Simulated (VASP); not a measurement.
BN: single point with PBE

BN:

```
B N
1.0
     2.50399    0.00000    0.00000
    -1.25200    2.16852    0.00000
     0.00000    0.00000    6.66120
B N
2 2
Cartesian
  0.0000 1.4457 1.6653
  1.2520 0.7228 4.9959
  0.0000 1.4457 4.9959
  1.2520 0.7228 1.6653
```

```yaml
Program: VASP 6.6.1
Task: single point
Functional: PBE
Potentials_or_basis: VASP PAW PBE potentials, release 64 (B, N)
Cutoff: 600 eV
k_mesh: 11 × 11 × 4
Occupations: fermi-dirac, width 0.03 eV
Spin: no spin polarisation
```

| Item | Value |
| --- | --- |
| Pressure | 3.2 GPa |
| Band gap on the k mesh | 4.33 eV (least direct gap 4.67 eV) |

Stress tensor (GPa, compression positive):
```
3.54 0.00 0.00
0.00 3.54 0.00
0.00 0.00 2.60
```

Levels at points of the mesh, in eV from the valence-band top:
```tsv
k point	band 4	band 5	band 6	band 7	band 8	band 9	band 10	band 11	band 12	band 13
(0.00, 0.00, 0.00)	-4.14	-1.36	-1.36	-1.32	-1.32	5.21	10.25	11.52	11.52	11.64
(0.00, 0.00, 0.50)	-5.30	-1.34	-1.34	-1.34	-1.34	7.56	7.56	11.58	11.58	11.58
```

Run time: 21 s on 1 thread of Intel(R) Xeon(R) Processor (Emerald Rapids), on a shared host, peak memory 0.16 GiB.

Caveat: the cell stands under pressure; this functional lacks dispersion, which binds layers or chains, so the pressure and a relaxed spacing across them are unreliable. A k mesh can miss the band edges.
